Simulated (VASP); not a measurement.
# YbB2 in VASP: further runs

Runs on YbB2. Level: PBE. Tasks: relaxation of shape and atoms at fixed volume, single point.

Program: VASP 6.6.1. These are calculated values, not measurements. Logs are shortened: lines on timing, memory, paths and dates and some standing lists are left out, and cuts for length are marked.

## 1. The cell of the first run

It takes space group P6/mmm (No. 191, hexagonal). The conventional cell has a = 3.172 Å, b = 3.172 Å, c = 3.767 Å, α = 90.00°, β = 90.00°, γ = 120.00°. Yb (site symmetry 6/mmm) has 12 B at 2.63 Å and 6 Yb at 3.17 Å within 3.5 Å. Within 2.4 Å of B (site symmetry -6m2) lie 3 B at 1.83 Å.

## 2. Relaxation of shape and atoms at fixed volume, PBE (10.94 Å³/atom)

File INCAR:

```
PREC = Accurate
ENCUT = 600
EDIFF = 1E-6
ISMEAR = 0
SIGMA = 0.05
LREAL = False
LASPH = True
NELM = 60
ALGO = Normal
ISIF = 4
LWAVE = False
LCHARG = False
GGA = PE
IBRION = 2
NSW = 60
EDIFFG = -0.01
```

File KPOINTS:

```
regular mesh
0
Gamma
  12 12 10
```

File POSCAR:

```
YbB2
1.0
    3.1722432197      0.0000000000      0.0000000000
   -1.5861216098      2.7472432153      0.0000000000
    0.0000000000      0.0000000000      3.7669828873
Yb B
1 2
Direct
    0.0000000000      0.0000000000      0.0000000000
    0.3333333333      0.6666666667      0.5000000000
    0.6666666667      0.3333333333      0.5000000000
```

Potentials or basis: VASP PAW PBE potentials, release 64 (Yb, B).

Command:

```
$ cat potpaw_PBE.64/Yb/POTCAR potpaw_PBE.64/B/POTCAR > POTCAR
$ mpirun -np 1 vasp_std > vasp.out
```

OUTCAR:

```text
PREC = Accurate
   ENCUT = 600
   EDIFF = 1E-6
   ISMEAR = 0
   LREAL = False
   LASPH = True
   NELM = 60
   ISIF = 4
   GGA = PE
   IBRION = 2
   NSW = 60
   EDIFFG = -0.01

 ion  position               nearest neighbor table
   1  0.000  0.000  0.000-   2 2.63   3 2.63   2 2.63   3 2.63   3 2.63   3 2.63   2 2.63   2 2.63
                             3 2.63   3 2.63   2 2.63   2 2.63
   2  0.333  0.667  0.500-   3 1.83   3 1.83   3 1.83   1 2.63   1 2.63   1 2.63   1 2.63   1 2.63
                             1 2.63
   3  0.667  0.333  0.500-   2 1.83   2 1.83   2 1.83   1 2.63   1 2.63   1 2.63   1 2.63   1 2.63
                             1 2.63

  LATTYP: Found a hexagonal cell.
 ALAT       =     3.1722432197
 C/A-ratio  =     1.1874823670

  Lattice vectors:

 A1 = (   3.1722432197,   0.0000000000,   0.0000000000)
 A2 = (  -1.5861216098,   2.7472432153,   0.0000000000)
 A3 = (   0.0000000000,   0.0000000000,   3.7669828873)

Analysis of symmetry for initial positions (statically):
=====================================================================
 Subroutine PRICEL returns:
 Original cell was already a primitive cell.

 Routine SETGRP: Setting up the symmetry group for a
 hexagonal supercell.

 Subroutine GETGRP returns: Found 24 space group operations
 (whereof 24 operations were pure point group operations)
 out of a pool of 24 trial point group operations.

The static configuration has the point symmetry D_6h.

Analysis of symmetry for dynamics (positions and initial velocities):
=====================================================================
 Subroutine PRICEL returns:
 Original cell was already a primitive cell.

 Routine SETGRP: Setting up the symmetry group for a
 hexagonal supercell.

 Subroutine GETGRP returns: Found 24 space group operations
 (whereof 24 operations were pure point group operations)
 out of a pool of 24 trial point group operations.

The dynamic configuration has the point symmetry D_6h.

 Subroutine INISYM returns: Found 24 space group operations
 (whereof 24 operations are pure point group operations),
 and found     1 'primitive' translations

----------------------------------------------------------------------------------------

                                     Primitive cell

  volume of cell :      32.8290

  direct lattice vectors                    reciprocal lattice vectors
     3.172243220  0.000000000  0.000000000     0.315234341  0.182000631  0.000000000
    -1.586121610  2.747243215  0.000000000     0.000000000  0.364001263  0.000000000
     0.000000000  0.000000000  3.766982887     0.000000000  0.000000000  0.265464439

  length of vectors
     3.172243220  3.172243220  3.766982887     0.364001263  0.364001263  0.265464439

  position of ions in fractional coordinates (direct lattice)
     0.000000000  0.000000000  0.000000000
     0.333333333  0.666666667  0.500000000
     0.666666667  0.333333333  0.500000000

  ion indices of the primitive-cell ions
   primitive index   ion index
                 1           1
                 2           2
                 3           3

----------------------------------------------------------------------------------------

 KPOINTS: regular mesh

Automatic generation of k-mesh.
 Grid dimensions read from file:
 generate k-points for:   12   12   10

 Generating k-lattice:

  Cartesian coordinates                     Fractional coordinates (reciprocal lattice)
     0.026269528  0.015166719  0.000000000     0.083333333  0.000000000  0.000000000
     0.000000000  0.030333439  0.000000000     0.000000000  0.083333333  0.000000000
     0.000000000  0.000000000  0.026546444     0.000000000  0.000000000  0.100000000

  Length of vectors
     0.030333439  0.030333439  0.026546444

  Shift w.r.t. Gamma in fractional coordinates (k-lattice)
     0.000000000  0.000000000  0.000000000

 Subroutine IBZKPT returns following result:
 ===========================================

 Found    114 irreducible k-points:

 Following reciprocal coordinates:
            Coordinates               Weight
  0.000000  0.000000  0.000000      1.000000
  0.083333 -0.000000  0.000000      6.000000
  0.166667  0.000000  0.000000      6.000000
  0.250000 -0.000000  0.000000      6.000000
  0.333333  0.000000  0.000000      6.000000
  0.416667 -0.000000  0.000000      6.000000
[... 16 lines left out ...]
  0.250000 -0.000000  0.100000     12.000000
  0.333333  0.000000  0.100000     12.000000
 [... further k-points ...]
   k-points           NKPTS =    114   k-points in BZ     NKDIM =    114   number of bands    NBANDS=     19
   number of dos      NEDOS =    301   number of ions     NIONS =      3
   total plane-waves  NPLWV =  23520
   dimension x,y,z NGX =    28 NGY =   28 NGZ =   30
   dimension x,y,z NGXF=    56 NGYF=   56 NGZF=   60
   ions per type =               1   2
   NGX,Y,Z   is equivalent  to a cutoff of  14.67, 14.67, 13.24 a.u.
[... 27 lines left out ...]
   EFERMI_NEDOS =   21; number of points for ismear=-14 and -15
   IALGO  =     38    algorithm
   IMIX   =      4    mixing-type and parameters
     AMIX     =   0.40;   BMIX     =  1.00
     AMIX_MAG =   1.60;   BMIX_MAG =  1.00
  volume/ion in A,a.u.               =      10.94        73.85
  Fermi-wavevector in a.u.,A,eV,Ry     =   1.588655  3.002122 34.338706  2.523824
  Thomas-Fermi vector in A             =   2.687625
   LORBIT       =      0    0 simple, 1 ext, 2 COOP (PROOUT), +10 PAW based schemes
   GGA     = PE    functional components
   LHFCALC =     F    Hartree Fock is set to
   AEXX    =    0.0000 exact exchange contribution
   IVDW    =     0    specifies the selected vdW correction
   LEPSILON=     F    determine dielectric tensor
   LRPA    =     F    only Hartree local field effects (RPA)
 conjugate gradient relaxation of ions
 non-spin polarized calculation
 Gauss-broadening in eV      SIGMA  =   0.05
  energy-cutoff  :      600.00
  volume of cell :       32.83
 maximum number of plane-waves:      1109
 NGX is ok and might be reduce to    28
   NGX = 13   NGY = 13   NGZ = 15

 number of electron      30.0000013 magnetization

 Free energy of the ion-electron system (eV)
  ---------------------------------------------------
  ext. energy  EPLUGINS =         0.00000000
  ---------------------------------------------------
  free energy    TOTEN  =       -18.08026418 eV

  energy without entropy =      -18.07564009  energy(sigma->0) =      -18.07795213

 E-fermi :   4.3159     XC(G=0): -12.5088

 val. band max:        4.3135398431   @ k =   0.0833   0.0833   0.0000
 cond. band min:       4.3237743962   @ k =   0.5000  -0.0000   0.1000
 fundamental gap:      0.0102345531
 Fermi energy:         4.3159145707

 k-point     1 :       0.0000    0.0000    0.0000
  band No.  band energies     occupation
      1     -46.5187      2.00000
      2     -18.7438      2.00000
      3     -18.2786      2.00000
      4     -18.2786      2.00000
      5      -7.0181      2.00000
      6       2.6816      2.00000
[... 11 lines left out ...]
     18      11.0490      0.00000
     19      11.2876      0.00000

 k-point     2 :       0.0833   -0.0000    0.0000
  band No.  band energies     occupation
      1     -46.5129      2.00000
      2     -18.7284      2.00000
      3     -18.3657      2.00000
      4     -18.2967      2.00000
      5      -6.8689      2.00000
      6       2.6411      2.00000
[... 11 lines left out ...]
     18      10.6524      0.00000
     19      11.9000      0.00000

 k-point     3 :       0.1667    0.0000    0.0000
  band No.  band energies     occupation
      1     -46.4971      2.00000
      2     -18.6858      2.00000
      3     -18.5957      2.00000
      4     -18.3457      2.00000
      5      -6.4424      2.00000
      6       2.2338      2.00000
[... 11 lines left out ...]
     18      10.7120      0.00000
     19      11.0866      0.00000

 k-point     4 :       0.2500   -0.0000    0.0000
  band No.  band energies     occupation
      1     -46.4754      2.00000
      2     -18.8936      2.00000
      3     -18.6271      2.00000
      4     -18.4117      2.00000
      5      -5.7866      2.00000
      6       0.9643      2.00000
[... 407 lines left out ...]
     18      10.1326      0.00000
     19      11.2729      0.00000

 k-point    23 :       0.2500   -0.0000    0.1000
  band No.  band energies     occupation
      1     -46.4749      2.00000
      2     -18.8905      2.00000
      3     -18.6536      2.00000
      4     -18.4096      2.00000
      5      -5.6844      2.00000
      6       0.8964      2.00000
[... 11 lines left out ...]
     18      10.1218      0.00000
     19      10.5323      0.00000

 k-point    24 :       0.3333    0.0000    0.1000
  band No.  band energies     occupation
      1     -46.4531      2.00000
      2     -19.1709      2.00000
      3     -18.5922      2.00000
      4     -18.4745      2.00000
      5      -4.8779      2.00000
      6      -0.4107      2.00000
[... 11 lines left out ...]
     18       9.9721      0.00000
     19      10.7389      0.00000

 [... further k-points ...]
[... 5 lines left out ...]
  --------------------------------------------------------------------------------------
  -------------------------------------------------------------------------------------
  Total        1.9959539      1.9959539      2.0030118      0.0000000     -0.0000000      0.0000000
  in kB       97.4100707     97.4100707     97.7545220      0.0000000     -0.0000000      0.0000000
  external PRESSURE =      97.5248878 kB  Pullay stress =       0.0000000 kB

 VOLUME and BASIS-vectors are now :
 -----------------------------------------------------------------------------
  energy-cutoff  :      600.00
  volume of cell :       32.83
      direct lattice vectors                 reciprocal lattice vectors
     3.172243220  0.000000000  0.000000000     0.315234341  0.182000631  0.000000000
    -1.586121610  2.747243215  0.000000000     0.000000000  0.364001263  0.000000000
     0.000000000  0.000000000  3.766982887     0.000000000  0.000000000  0.265464439

 POSITION                                       TOTAL-FORCE (eV/Angst)
 -----------------------------------------------------------------------------------
      0.00000      0.00000      0.00000         0.000000      0.000000      0.000000
     -0.00000      1.83150      1.88349         0.000000     -0.000000      0.000000
      1.58612      0.91575      1.88349        -0.000000      0.000000      0.000000
 -----------------------------------------------------------------------------------
    total drift:                               -0.000000      0.000000      0.000000

  FREE ENERGIE OF THE ION-ELECTRON SYSTEM (eV)
  ---------------------------------------------------
  free  energy   TOTEN  =       -18.0802641765 eV

  energy  without entropy=      -18.0756400855  energy(sigma->0) =      -18.07795213

 reached required accuracy - stopping structural energy minimisation
```

It took 7.2 min on 1 thread of Intel Xeon Platinum 8259CL at 2.50GHz (Skylake/Cascade Lake), shared host; peak memory 0.25 GiB.

What came out:

```yaml
Free_energy: -18.0803 eV
Pressure_after_relaxing: 9.8 GPa
Band_gap_on_the_k_mesh: zero (bands 15 and 16 overlap by 1.37 eV)
```

Final structure:
```yaml
crystal:
  lattice:
    - [3.17224, 0.00000, 0.00000]
    - [-1.58612, 2.74724, 0.00000]
    - [0.00000, 0.00000, 3.76698]
  atoms:
    - { symbol: Yb, position: [0.00000, 0.00000, 0.00000] }
    - { symbol: B, position: [0.33333, 0.66667, 0.50000] }
    - { symbol: B, position: [0.66667, 0.33333, 0.50000] }
```

Levels at points of the mesh, in eV from the Fermi level:
```
           k point  band 11  band 12  band 13  band 14  band 15  band 16  band 17  band 18  band 19
(0.00, 0.00, 0.00)    -0.40    -0.40    -0.39    -0.39    -0.35     0.09     6.73     6.73     6.97
(0.50, 0.00, 0.00)    -0.48    -0.38    -0.34    -0.28    -0.01     0.07     3.76     6.01     7.33
(0.00, 0.00, 0.50)    -0.35    -0.32    -0.32     1.06     1.06     3.69     3.69     4.17     4.18
(0.50, 0.00, 0.50)    -0.54    -0.46    -0.39    -0.33    -0.29     0.01     5.86     6.54     8.90
```

Caveat: spin-orbit coupling is left out, which moves the levels of the heavy elements. Spin polarisation is off, so any magnetic state and its effect on volume and gap are missing.

## 3. Relaxation of shape and atoms at fixed volume, PBE (12.39 Å³/atom)

This run uses another cell than the first one, of 12.39 Å³/atom.

File INCAR:

```
SYSTEM = YbB2
PREC = Accurate
ENCUT = 600
EDIFF = 1E-6
ISMEAR = 0
SIGMA = 0.05
LREAL = .FALSE.
LASPH = .TRUE.
NELM = 60
ALGO = Normal
ISIF = 4
LWAVE = .FALSE.
LCHARG = .FALSE.
GGA = PE
IBRION = 2
NSW = 60
EDIFFG = -0.01
```

File KPOINTS:

```
Automatic mesh
0
G
  12 12 10
  0 0 0
```

File POSCAR:

```
YbB2
1.0
    3.2989458144      0.0000000000      0.0000000000
   -1.6494729072      2.8569708810      0.0000000000
    0.0000000000      0.0000000000      3.9439210042
Yb B
1 2
Direct
    0.0000000000      0.0000000000      0.0000000000
    0.3333333333      0.6666666667      0.5000000000
    0.6666666667      0.3333333333      0.5000000000
```

Potentials or basis: VASP PAW PBE potentials, release 64 (Yb, B).

Command:

```
$ cat potpaw_PBE.64/Yb/POTCAR potpaw_PBE.64/B/POTCAR > POTCAR
$ mpirun -np 1 vasp_std > vasp.out
```

Run time: 3.1 min. Hardware: 1 thread of Intel Xeon 6975P-C (Granite Rapids), shared host; peak memory 0.27 GiB.

It converged, with:

```
Free energy               : -18.0734 eV
Energy gained by relaxing : 0.0 meV/atom
Ionic steps               : 2
Pressure after relaxing   : -8.5 GPa
Band gap on the k mesh    : zero (bands 15 and 16 overlap by 1.16 eV)
```

Final structure:
```
CELL_PARAMETERS angstrom
3.29679 0.00000 0.00000
-1.64839 2.85510 0.00000
0.00000 0.00000 3.94908
ATOMIC_POSITIONS crystal
Yb 0.00000 0.00000 0.00000
B 0.33333 0.66667 0.50000
B 0.66667 0.33333 0.50000
```

Levels at points of the mesh, in eV from the Fermi level:
```tsv
k point	band 12	band 13	band 14	band 15	band 16	band 17	band 18	band 19
(0.00, 0.00, 0.00)	-0.32	-0.29	-0.25	-0.25	0.02	5.94	6.15	6.15
(0.50, 0.00, 0.00)	-0.32	-0.28	-0.22	0.05	0.24	3.35	5.69	6.23
(0.00, 0.00, 0.50)	-0.25	-0.25	0.93	0.93	3.64	3.64	3.75	4.04
(0.50, 0.00, 0.50)	-0.37	-0.32	-0.26	-0.23	-0.13	5.13	5.95	7.91
```

Caveat: spin-orbit coupling is left out, which moves the levels of the heavy elements. Spin polarisation is off, so any magnetic state and its effect on volume and gap are missing.

## 4. Relaxation of shape and atoms at fixed volume, PBE (12.74 Å³/atom)

This run uses another cell than the first one, of 12.74 Å³/atom.

File INCAR:

```
PREC = Accurate
ENCUT = 600
EDIFF = 1E-7
ISMEAR = 0
SIGMA = 0.05
LREAL = F
LASPH = T
NELM = 60
ALGO = Normal
ISIF = 4
LWAVE = F
LCHARG = F
GGA = PE
IBRION = 2
NSW = 60
EDIFFG = -0.01
```

File KPOINTS:

```
regular mesh
0
Gamma
  12 12 10
```

File POSCAR:

```
YbB2
1.0
    3.3269434165      0.0000000000      0.0000000000
   -1.6634717083      2.8812175157      0.0000000000
    0.0000000000      0.0000000000      3.9865448125
Yb B
1 2
Direct
    0.0000000000      0.0000000000      0.0000000000
    0.3333333333      0.6666666667      0.5000000000
    0.6666666667      0.3333333333      0.5000000000
```

Command:

```
$ cat potpaw_PBE.64/Yb/POTCAR potpaw_PBE.64/B/POTCAR > POTCAR
$ mpirun -np 1 vasp_std > vasp.out
```

Wall time 2.9 min (1 thread of Intel Xeon 6975P-C (Granite Rapids), shared host); peak memory 0.27 GiB.

It converged, with:

| Quantity | Value |
| --- | --- |
| Free energy | -18.0094 eV |
| Energy gained by relaxing | 0.0 meV/atom |
| Ionic steps | 2 |
| Pressure after relaxing | -11.4 GPa |
| Band gap on the k mesh | zero (bands 15 and 16 overlap by 1.12 eV) |

Stress tensor (GPa, compression positive):
```
-11.46   0.00   0.00
  0.00 -11.46   0.00
  0.00   0.00 -11.33
```

The path:
| step | energy change (eV) | largest force (eV/Å) | pressure (GPa) | volume (Å³) |
| --- | --- | --- | --- | --- |
| 1 | 0.0000 | 0.0000 | -11.81 | 38.21 |
| 2 | -0.0001 | 0.0000 | -11.42 | 38.21 |

Final structure:
```
Yb B
1.0
     3.32464    0.00000    0.00000
    -1.66232    2.87922    0.00000
     0.00000    0.00000    3.99208
Yb B
1 2
Cartesian
  1.6623 2.8792 0.0000
  0.0000 1.9195 1.9960
  1.6623 0.9597 1.9960
```

Levels at points of the mesh, in eV from the Fermi level:
```
           k point  band 12  band 13  band 14  band 15  band 16  band 17  band 18  band 19
(0.00, 0.00, 0.00)    -0.30    -0.28    -0.22    -0.22     0.00     5.72     6.03     6.03
(0.50, 0.00, 0.00)    -0.30    -0.27    -0.20     0.04     0.29     3.27     5.62     6.00
(0.00, 0.00, 0.50)    -0.24    -0.24     0.90     0.90     3.63     3.67     3.95     4.01
(0.50, 0.00, 0.50)    -0.36    -0.31    -0.25    -0.22    -0.15     4.98     5.82     7.70
```

Caveat: spin-orbit coupling is left out, which moves the levels of the heavy elements.

## 5. Single point, PBE (atoms moved at random and the cell strained at random)

File INCAR:

```
SYSTEM = YbB2
PREC = Accurate
ENCUT = 520
EDIFF = 1E-7
ISMEAR = 0
SIGMA = 0.05
LREAL = .False.
LASPH = .True.
NELM = 100
ALGO = Normal
ISIF = 2
LWAVE = .False.
LCHARG = .True.
GGA = PE
LELF = .True.
LVHAR = .True.
NBANDS = 22
```

File KPOINTS:

```
regular mesh
0
Gamma
  12 12 10
  0 0 0
```

File POSCAR:

```
YbB2
1.0
    3.2767754224      0.0016398636     -0.0130259939
   -1.6369675476      2.8009280538     -0.0046150013
   -0.0155142173     -0.0153040162      3.7964852230
Yb B
1 2
Direct
   -0.0038632087     -0.0048095765     -0.0014874858
    0.3198434747      0.6679923173      0.5034328530
    0.6840197341      0.3368172592      0.4980546329
```

Command:

```
$ cat potpaw_PBE.64/Yb/POTCAR potpaw_PBE.64/B/POTCAR > POTCAR
$ mpirun -np 1 vasp_std > vasp.out
```

Run time: 11 min. Hardware: 1 thread of Intel Xeon 6975P-C (Granite Rapids), shared host; peak memory 0.67 GiB.

It converged, with:

```yaml
Free_energy: -18.0924 eV
Pressure: -0.2 GPa
Largest_force: 0.641 eV/Å
Band_gap_on_the_k_mesh: zero (bands 15 and 16 overlap by 1.68 eV)
```

Forces on the atoms (eV/Å):
```
Yb   0.029  0.112  0.077
B    0.555  0.137 -0.164
B   -0.584 -0.249  0.086
```

Stress tensor (GPa, compression positive):
```
-3.55 -1.60  1.04
-1.60 -0.48  1.10
 1.04  1.10  3.58
```

Levels at points of the mesh, in eV from the Fermi level:
```
           k point  band 13  band 14  band 15  band 16  band 17  band 18
(0.00, 0.00, 0.00)    -0.31    -0.27    -0.02     0.11     5.71     6.22
(0.50, 0.00, 0.00)    -0.30    -0.24     0.11     0.20     3.22     5.86
(0.00, 0.50, 0.00)    -0.31    -0.24     0.01     0.06     3.59     5.74
(0.50, 0.50, 0.00)    -0.32    -0.25    -0.01     0.09     3.96     5.89
(0.00, 0.00, 0.50)    -0.27     0.57     1.40     2.96     3.83     3.94
(0.50, 0.00, 0.50)    -0.35    -0.30    -0.25    -0.03     5.55     6.34
(0.00, 0.50, 0.50)    -0.35    -0.29    -0.26    -0.08     5.08     6.58
(0.50, 0.50, 0.50)    -0.35    -0.28    -0.26    -0.18     5.27     6.61
```

Caveat: the cell differs from its parent crystal (atoms moved at random and the cell strained at random); the stress differs along the axes, from -4 to 4 GPa; spin-orbit coupling is left out, which moves the levels of the heavy elements. Spin polarisation is off, so any magnetic state and its effect on volume and gap are missing.

## 6. The runs side by side

```csv
task,cell,cutoff (eV),gap on the mesh (eV),pressure (GPa)
relaxation of shape and atoms at fixed volume,"relaxed from a = 3.172, b = 3.172, c = 3.767 Å, angles 90.0, 90.0, 120.0°, 3 atoms, atomic positions A",600,none,9.8
relaxation of shape and atoms at fixed volume,"relaxed from a = 3.299, b = 3.299, c = 3.944 Å, angles 90.0, 90.0, 120.0°, 3 atoms, atomic positions A",600,none,-8.5
relaxation of shape and atoms at fixed volume,"relaxed from a = 3.327, b = 3.327, c = 3.987 Å, angles 90.0, 90.0, 120.0°, 3 atoms, atomic positions A",600,none,-11.4
single point,"a = 3.277, b = 3.244, c = 3.797 Å, angles 90.2, 90.5, 120.3°, 3 atoms, atomic positions B",520,none,-0.2
```

Alike in all rows: level PBE; potentials or basis VASP PAW PBE potentials, release 64 (Yb, B); no spin polarisation; k mesh 12 × 12 × 10; smearing gaussian 0.05 eV.

Caveats: spin-orbit coupling is left out, which moves the levels of the heavy elements; the stress differs along the axes, from -4 to 4 GPa (at least some runs).

Total energies depend on the potentials used, so only differences within one code and one set of settings carry meaning.
